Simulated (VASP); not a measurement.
# In3GaAs4 (Cm) in VASP: single point with PBE

Aim: the single point of In3GaAs4 with PBE.

Program: VASP 6.6.1. These are calculated values, not measurements. Logs are shortened: lines on timing, memory, paths and dates and some standing lists are left out, and cuts for length are marked.

## Step 1: The cell of the first run

Symmetry: Cm, No. 8, monoclinic system. Conventional cell: a = 14.065 Å, b = 4.240 Å, c = 7.352 Å, α = 90.00°, β = 99.95°, γ = 90.00°. Within 3.2 Å of Ga (site symmetry m) lie 4 As at 2.46 to 2.52 Å. In (site symmetry m) has 4 As at 2.63 to 2.67 Å within 3.5 Å. Within 3.4 Å of In (site symmetry m) lie 4 As at 2.61 to 2.64 Å. Within 3.4 Å of In (site symmetry m) lie 4 As at 2.62 to 2.65 Å. As (site symmetry m) has 2 Ga at 2.52 Å and 2 In at 2.65 to 2.67 Å within 3.3 Å. Within 3.3 Å of As (site symmetry m) lie 1 Ga at 2.48 Å and 3 In at 2.64 to 2.65 Å. As (site symmetry m) has 1 Ga at 2.46 Å and 3 In at 2.62 to 2.63 Å within 3.2 Å. Within 3.4 Å of As (site symmetry m) lie 4 In at 2.61 to 2.63 Å.

## Step 2: Single point, PBE

Input file INCAR:

```
SYSTEM = In3GaAs4
PREC = Accurate ; ENCUT = 520
EDIFF = 1E-6 ; ISMEAR = -1
SIGMA = 0.02 ; LREAL = .FALSE.
LASPH = .TRUE. ; NELM = 80
ALGO = Normal ; ISIF = 2
LWAVE = .FALSE. ; LCHARG = .FALSE.
GGA = PE ; NBANDS = 46
```

Input file KPOINTS:

```
Automatic mesh
0
G
  6 6 4
  0 0 0
```

Input file POSCAR:

```
In3GaAs4
1.0
    7.0322728956     -2.1201931441      0.0037735356
    7.0322728956      2.1201931441      0.0037735356
   -1.2747132199      0.0000000000      7.2411289911
Ga In As
1 3 4
Direct
    0.0001831336      0.0001831336     -0.0008318715
    0.4999822234      0.4999822234      0.4998718311
    0.2521196505      0.2521196505      0.7558070106
    0.7473556576      0.7473556576      0.2441561133
    0.5564115541      0.5564115541      0.1707803058
    0.0613991569      0.0613991569      0.7023865885
    0.8226838156      0.8226838156      0.9413344505
    0.3098648082      0.3098648082      0.4364955717
```

Potentials or basis: VASP PAW PBE potentials, release 64 (Ga_d, In_d, As).

Launch:

```
$ cat potpaw_PBE.64/Ga_d/POTCAR potpaw_PBE.64/In_d/POTCAR potpaw_PBE.64/As/POTCAR > POTCAR
$ mpirun -np 1 vasp_std > vasp.out
```

OUTCAR:

```text
SYSTEM = In3GaAs4
   PREC = Accurate
   ENCUT = 520
   EDIFF = 1E-6
   ISMEAR = -1
   LREAL = .FALSE.
   LASPH = .TRUE.
   NELM = 80
   ISIF = 2
   GGA = PE

 ion  position               nearest neighbor table
   1  0.000  0.000  0.999-   7 2.46   6 2.48   5 2.52   5 2.52
   2  0.500  0.500  0.500-   8 2.63   6 2.65   6 2.65   5 2.67
   3  0.252  0.252  0.756-   8 2.61   7 2.62   7 2.62   6 2.64
   4  0.747  0.747  0.244-   8 2.62   8 2.62   7 2.63   5 2.65
   5  0.556  0.556  0.171-   1 2.52   1 2.52   4 2.65   2 2.67
   6  0.061  0.061  0.702-   1 2.48   3 2.64   2 2.65   2 2.65
   7  0.823  0.823  0.941-   1 2.46   3 2.62   3 2.62   4 2.63
   8  0.310  0.310  0.436-   3 2.61   4 2.62   4 2.62   2 2.63

  LATTYP: Found a base centered monoclinic cell.
 ALAT       =    14.0645478161
 B/A-ratio  =     0.3014946761
 C/A-ratio  =     0.5227663188
 COS(beta)  =    -0.1728435617

  Lattice vectors:

 A1 = (   7.0322728956,  -2.1201931441,   0.0037735356)
 A2 = (   7.0322728956,   2.1201931441,   0.0037735356)
 A3 = (  -1.2747132199,   0.0000000000,   7.2411289911)

Analysis of symmetry for initial positions (statically):
=====================================================================
 Subroutine PRICEL returns:
 Original cell was already a primitive cell.

 Routine SETGRP: Setting up the symmetry group for a
 base centered monoclinic supercell.

 Subroutine GETGRP returns: Found  2 space group operations
 (whereof  2 operations were pure point group operations)
 out of a pool of  4 trial point group operations.

The static configuration has the point symmetry C_1h.

Analysis of symmetry for dynamics (positions and initial velocities):
=====================================================================
 Subroutine PRICEL returns:
 Original cell was already a primitive cell.

 Routine SETGRP: Setting up the symmetry group for a
 base centered monoclinic supercell.

 Subroutine GETGRP returns: Found  2 space group operations
 (whereof  2 operations were pure point group operations)
 out of a pool of  4 trial point group operations.

The dynamic configuration has the point symmetry C_1h.

 Subroutine INISYM returns: Found  2 space group operations
 (whereof  2 operations are pure point group operations),
 and found     1 'primitive' translations

----------------------------------------------------------------------------------------

                                     Primitive cell

  volume of cell :     215.9476

  direct lattice vectors                    reciprocal lattice vectors
     7.032272896 -2.120193144  0.003773536     0.071094052 -0.235827571  0.012515248
     7.032272896  2.120193144  0.003773536     0.071094052  0.235827571  0.012515248
    -1.274713220  0.000000000  7.241128991    -0.000074098  0.000000000  0.138086968

  length of vectors
     7.344936711  7.344936711  7.352471888     0.246628545  0.246628545  0.138086988

  position of ions in fractional coordinates (direct lattice)
     0.000183134  0.000183134  0.999168129
     0.499982223  0.499982223  0.499871831
     0.252119650  0.252119650  0.755807011
     0.747355658  0.747355658  0.244156113
     0.556411554  0.556411554  0.170780306
     0.061399157  0.061399157  0.702386588
     0.822683816  0.822683816  0.941334451
     0.309864808  0.309864808  0.436495572

  ion indices of the primitive-cell ions
   primitive index   ion index
                 1           1
                 2           2
                 3           3
                 4           4
                 5           5
                 6           6
                 7           7
                 8           8

----------------------------------------------------------------------------------------

 KPOINTS: Automatic mesh

Automatic generation of k-mesh.
 Grid dimensions read from file:
 generate k-points for:    6    6    4

 Generating k-lattice:

  Cartesian coordinates                     Fractional coordinates (reciprocal lattice)
     0.011849009 -0.039304595  0.002085875     0.166666667  0.000000000  0.000000000
     0.011849009  0.039304595  0.002085875     0.000000000  0.166666667  0.000000000
    -0.000018524  0.000000000  0.034521742     0.000000000  0.000000000  0.250000000

  Length of vectors
     0.041104757  0.041104757  0.034521747

  Shift w.r.t. Gamma in fractional coordinates (k-lattice)
     0.000000000  0.000000000  0.000000000

 Subroutine IBZKPT returns following result:
 ===========================================

 Found     47 irreducible k-points:

 Following reciprocal coordinates:
            Coordinates               Weight
  0.000000  0.000000  0.000000      1.000000
  0.166667 -0.000000  0.000000      4.000000
  0.333333  0.000000  0.000000      4.000000
  0.500000  0.000000  0.000000      2.000000
  0.166667  0.166667  0.000000      2.000000
  0.333333  0.166667  0.000000      4.000000
[... 16 lines left out ...]
 -0.333333  0.166667  0.250000      4.000000
 -0.166667  0.166667  0.250000      4.000000
 [... further k-points ...]
   k-points           NKPTS =     47   k-points in BZ     NKDIM =     47   number of bands    NBANDS=     46
   number of dos      NEDOS =    301   number of ions     NIONS =      8
   total plane-waves  NPLWV = 175616
   dimension x,y,z NGX =    56 NGY =   56 NGZ =   56
   dimension x,y,z NGXF=   112 NGYF=  112 NGZF=  112
   ions per type =               1   3   4
   NGX,Y,Z   is equivalent  to a cutoff of  12.68, 12.68, 12.66 a.u.
   NGXF,Y,Z  is equivalent  to a cutoff of  25.35, 25.35, 25.32 a.u.
 SYSTEM =  In3GaAs4
   PREC   = accura    normal or accurate (medium, high low for compatibility)
   ISTART =      0    job   : 0-new  1-cont  2-samecut
   ICHARG =      2    charge: 1-file 2-atom 10-const
   ISPIN  =      1    spin polarized calculation?
   LNONCOLLINEAR =      F non collinear calculations
   LSORBIT =      F    spin-orbit coupling
   LASPH  =      T    aspherical Exc in radial PAW
   ENCUT  =  520.0 eV  38.22 Ry    6.18 a.u.  13.66 13.66 13.67*2*pi/ulx,y,z
   NELM   =     80;   NELMIN=  2; NELMDL= -5     # of ELM steps
   EDIFF  = 0.1E-05   stopping-criterion for ELM
   LREAL  =      F    real-space projection
   EDIFFG = 0.1E-04   stopping-criterion for IOM
   NSW    =      0    number of steps for IOM
   IBRION =     -1    ionic relax: 0-MD 1-quasi-New 2-CG
   NFREE  =      0    steps in history (QN), initial steepest desc. (CG)
   ISIF   =      2    stress and relaxation
   ISYM   =      2    0-nonsym 1-usesym 2-fastsym
   POTIM  = 0.5000    time-step for ionic-motion
   TEBEG  =    0.0;   TEEND  =   0.0 temperature during run
   PSTRESS=    0.0 pullay stress
   NELECT =      72.0000    total number of electrons
   NUPDOWN=      -1.0000    fix difference up-down
   EMIN   =  10.00;   EMAX   =-10.00  energy-range for DOS
   EFERMI =   0.00;   METHOD = LEGACY
   ISMEAR =    -1;   SIGMA  =   0.02  broadening in eV -4-tet -1-fermi 0-gaus
   EFERMI_NEDOS =   21; number of points for ismear=-14 and -15
   IALGO  =     38    algorithm
   IMIX   =      4    mixing-type and parameters
     AMIX     =   0.40;   BMIX     =  1.00
     AMIX_MAG =   1.60;   BMIX_MAG =  1.00
  volume/ion in A,a.u.               =      26.99       182.16
  Fermi-wavevector in a.u.,A,eV,Ry     =   1.135193  2.145203 17.533311  1.288662
  Thomas-Fermi vector in A             =   2.271897
   LORBIT       =      0    0 simple, 1 ext, 2 COOP (PROOUT), +10 PAW based schemes
   GGA     = PE    functional components
   LHFCALC =     F    Hartree Fock is set to
   AEXX    =    0.0000 exact exchange contribution
   IVDW    =     0    specifies the selected vdW correction
   LEPSILON=     F    determine dielectric tensor
   LRPA    =     F    only Hartree local field effects (RPA)
 non-spin polarized calculation
  energy-cutoff  :      520.00
  volume of cell :      215.95
 maximum number of plane-waves:      5839
 NGX is ok and might be reduce to    56
   NGX = 27   NGY = 27   NGZ = 27

 number of electron      71.9999993 magnetization

 Free energy of the ion-electron system (eV)
  ---------------------------------------------------
  ext. energy  EPLUGINS =         0.00000000
  ---------------------------------------------------
  free energy    TOTEN  =       -31.25015624 eV

  energy without entropy =      -31.24968929  energy(sigma->0) =      -31.24992276

 E-fermi :   4.1845     XC(G=0):  -9.1049

 val. band max:        4.1626228517   @ k =   0.0000   0.0000   0.0000
 cond. band min:       4.1964126855   @ k =   0.0000   0.0000   0.0000
 fundamental gap:      0.0337898337
 Fermi energy:         4.1844893416

 k-point     1 :       0.0000    0.0000    0.0000
  band No.  band energies     occupation
      1     -10.6566      2.00000
      2     -10.6489      2.00000
      3     -10.6063      2.00000
      4     -10.5740      2.00000
      5     -10.5567      2.00000
      6     -10.3320      2.00000
[... 38 lines left out ...]
     45       8.4545      0.00000
     46       8.8482      0.00000

 k-point     2 :       0.1667   -0.0000    0.0000
  band No.  band energies     occupation
      1     -10.6542      2.00000
      2     -10.6484      2.00000
      3     -10.6111      2.00000
      4     -10.5728      2.00000
      5     -10.5583      2.00000
      6     -10.3313      2.00000
[... 38 lines left out ...]
     45       8.5152      0.00000
     46       8.7748      0.00000

 k-point     3 :       0.3333    0.0000    0.0000
  band No.  band energies     occupation
      1     -10.6520      2.00000
      2     -10.6481      2.00000
      3     -10.6180      2.00000
      4     -10.5702      2.00000
      5     -10.5614      2.00000
      6     -10.3329      2.00000
[... 38 lines left out ...]
     45       9.2585      0.00000
     46       9.4044      0.00000

 k-point     4 :       0.5000    0.0000    0.0000
  band No.  band energies     occupation
      1     -10.6514      2.00000
      2     -10.6497      2.00000
      3     -10.6196      2.00000
      4     -10.5687      2.00000
      5     -10.5629      2.00000
      6     -10.3346      2.00000
[... 920 lines left out ...]
     45       9.0280      0.00000
     46       9.1218      0.00000

 k-point    23 :      -0.3333    0.1667    0.2500
  band No.  band energies     occupation
      1     -10.6521      2.00000
      2     -10.6505      2.00000
      3     -10.6196      2.00000
      4     -10.5688      2.00000
      5     -10.5631      2.00000
      6     -10.3386      2.00000
[... 38 lines left out ...]
     45       9.3943      0.00000
     46       9.5547      0.00000

 k-point    24 :      -0.1667    0.1667    0.2500
  band No.  band energies     occupation
      1     -10.6525      2.00000
      2     -10.6487      2.00000
      3     -10.6176      2.00000
      4     -10.5702      2.00000
      5     -10.5615      2.00000
      6     -10.3345      2.00000
[... 38 lines left out ...]
     45       9.1733      0.00000
     46       9.6506      0.00000

 [... further k-points ...]
[... 5 lines left out ...]
  --------------------------------------------------------------------------------------
  -------------------------------------------------------------------------------------
  Total        3.0945009      3.0520510      3.0516959      0.0000000      0.0000000     -0.0056924
  in kB       22.9589889     22.6440405     22.6414059      0.0000000      0.0000000     -0.0422335
  external PRESSURE =      22.7481451 kB  Pullay stress =       0.0000000 kB

 VOLUME and BASIS-vectors are now :
 -----------------------------------------------------------------------------
  energy-cutoff  :      520.00
  volume of cell :      215.95
      direct lattice vectors                 reciprocal lattice vectors
     7.032272896 -2.120193144  0.003773536     0.071094052 -0.235827571  0.012515248
     7.032272896  2.120193144  0.003773536     0.071094052  0.235827571  0.012515248
    -1.274713220  0.000000000  7.241128991    -0.000074098  0.000000000  0.138086968

 POSITION                                       TOTAL-FORCE (eV/Angst)
 -----------------------------------------------------------------------------------
     -1.27108      0.00000      7.23511         0.034733      0.000000      0.040050
      6.39483      0.00000      3.62341         0.023741      0.000000     -0.017176
      2.58251      0.00000      5.47480        -0.026944      0.000000     -0.003093
     10.19999      0.00000      1.77361        -0.026009      0.000000     -0.011235
      7.60798      0.00000      1.24084        -0.006629      0.000000      0.008279
     -0.03179      0.00000      5.08654         0.014471      0.000000     -0.020158
     10.37074      0.00000      6.82253        -0.020287      0.000000     -0.000050
      3.80170      0.00000      3.16306         0.006924      0.000000      0.003383
 -----------------------------------------------------------------------------------
    total drift:                               -0.000656     -0.000000     -0.000367

  FREE ENERGIE OF THE ION-ELECTRON SYSTEM (eV)
  ---------------------------------------------------
  free  energy   TOTEN  =       -31.2501562418 eV

  energy  without entropy=      -31.2496892878  energy(sigma->0) =      -31.24992276
```

It took 25 min on 1 thread of AMD EPYC 7R13, shared host; peak memory 0.68 GiB.

Results:

```yaml
Free_energy: -31.2502 eV
Pressure: 2.3 GPa
Largest_force: 0.053 eV/Å
Band_gap_on_the_k_mesh: 0.03 eV, direct
```

Forces on the atoms (eV/Å):
```
Ga   0.035  0.000  0.040
In   0.024  0.000 -0.017
In  -0.027  0.000 -0.003
In  -0.026  0.000 -0.011
As  -0.007  0.000  0.008
As   0.014  0.000 -0.020
As  -0.020  0.000  0.000
As   0.007  0.000  0.003
```

Caveat: spin-orbit coupling is left out, which moves the levels of the heavy elements.
